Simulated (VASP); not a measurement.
Input of a VASP 6.6.1 run:

File INCAR:

```
SYSTEM = Si33C31
PREC     = Accurate       ! precision mode
ENCUT    = 520            ! plane-wave cutoff, eV
EDIFF    = 1E-6           ! SCF threshold, eV
ISMEAR   = -1             ! smearing method
SIGMA    = 0.05           ! smearing width, eV
LREAL    = Auto         
LASPH    = .True.         ! aspherical terms in the spheres
NELM     = 120            ! most SCF steps
ALGO     = Normal         ! electronic algorithm
ISIF     = 2              ! what is computed and relaxed
LWAVE    = .False.        ! write WAVECAR
LCHARG   = .True.         ! write CHGCAR
GGA      = PS             ! functional
LELF     = .True.         ! ELF
LVHAR    = .True.       
NBANDS   = 166            ! bands
NELECT   = 254.0        
ISYM     = -1           
GGA_COMPAT= .False.
```

File KPOINTS:

```
explicit points
1
Reciprocal
  0.25000000   0.25000000   0.25000000 1
```

POSCAR

```
Si33C31
1.0
    8.7137060000      0.0000000000      0.0000000000
    0.0000000000      8.7137060000      0.0000000000
    0.0000000000      0.0000000000      8.7137060000
Si C
33 31
Direct
    0.0007900000      0.0005150000      0.0003730000
    0.0037150000      0.0039410000      0.4994550000
    0.0028190000      0.4989410000      0.0023620000
    0.0025160000      0.4984850000      0.5015520000
    0.4992970000      0.0034250000      0.0027680000
    0.4984920000      0.0043830000      0.4999070000
    0.5015320000      0.4998210000      0.0006880000
    0.4798150000      0.4801780000      0.4789300000
    0.6216650000      0.6182590000      0.6276750000
    0.2501870000      0.2502560000      0.9999680000
    0.2465000000      0.2468740000      0.4987740000
    0.2482240000      0.7533630000      0.0018860000
    0.2491970000      0.7495460000      0.4993460000
    0.7525090000      0.2472340000      0.0029190000
    0.7500580000      0.2495800000      0.4998090000
    0.7504270000      0.7495390000      0.0008730000
    0.7715440000      0.7768320000      0.4815940000
    0.2499010000      0.0006110000      0.2495310000
    0.2466740000      0.0043180000      0.7505390000
    0.2475990000      0.4987910000      0.2470930000
    0.2490330000      0.4988990000      0.7484010000
    0.7522200000      0.0037510000      0.2469450000
    0.7503910000      0.0039730000      0.7513160000
    0.7479270000      0.4984380000      0.2482320000
    0.7735730000      0.4815340000      0.7678200000
    0.0004530000      0.2501920000      0.2497480000
    0.0042070000      0.2465320000      0.7508190000
    0.0028370000      0.7533860000      0.2475230000
    0.0025740000      0.7494040000      0.7512370000
    0.4987840000      0.2474350000      0.2465810000
    0.4996320000      0.2493650000      0.7495050000
    0.4987050000      0.7484650000      0.2482090000
    0.4828180000      0.7776610000      0.7661560000
    0.1252130000      0.1249440000      0.1253380000
    0.1252470000      0.1247190000      0.6252060000
    0.1249830000      0.6241440000      0.1252640000
    0.1255550000      0.6254550000      0.6251210000
    0.6246740000      0.1245590000      0.1255470000
    0.6254170000      0.1259080000      0.6251490000
    0.6253680000      0.6254230000      0.1248530000
    0.3750000000      0.3752160000      0.1241020000
    0.3692780000      0.3689990000      0.6251620000
    0.3753870000      0.8755900000      0.1252310000
    0.3690200000      0.8823390000      0.6233150000
    0.8758480000      0.3751140000      0.1258860000
    0.8826910000      0.3675960000      0.6247740000
    0.8750050000      0.8750620000      0.1255450000
    0.8796630000      0.8800890000      0.6280970000
    0.3740510000      0.1256380000      0.3737100000
    0.3749730000      0.1253100000      0.8755350000
    0.3689310000      0.6253770000      0.3688060000
    0.3743900000      0.6236760000      0.8755060000
    0.8755470000      0.1248430000      0.3752130000
    0.8768310000      0.1251730000      0.8764500000
    0.8744960000      0.6224940000      0.3759410000
    0.8818060000      0.6261440000      0.8812510000
    0.1248640000      0.3748460000      0.3742970000
    0.1259700000      0.3749110000      0.8756640000
    0.1248460000      0.8754160000      0.3753950000
    0.1256010000      0.8758830000      0.8754590000
    0.6252880000      0.3688130000      0.3689640000
    0.6249300000      0.3696410000      0.8798840000
    0.6223060000      0.8783440000      0.3728200000
    0.6271660000      0.8814880000      0.8804810000
```

Potentials or basis: VASP PAW PBE potentials, release 64 (Si, C).

Run with:

```bash
$ cat potpaw_PBE.64/Si/POTCAR potpaw_PBE.64/C/POTCAR > POTCAR
$ mpirun -np 1 vasp_std > vasp.out
```

(1) Predict the largest force.

Results:

(1) 0.322 eV/Å.

Caveat: the cell carries a net charge on a neutralising background, which shifts energy and pressure; the PAW data sets were made with another functional, which shifts forces and pressure a little.

The PBEsol single point behind this (64 atoms in its input) took 2.8 min (wall time) on one MPI rank of AMD EPYC 9R45 (Zen 5). The host was shared, so the time is rough.
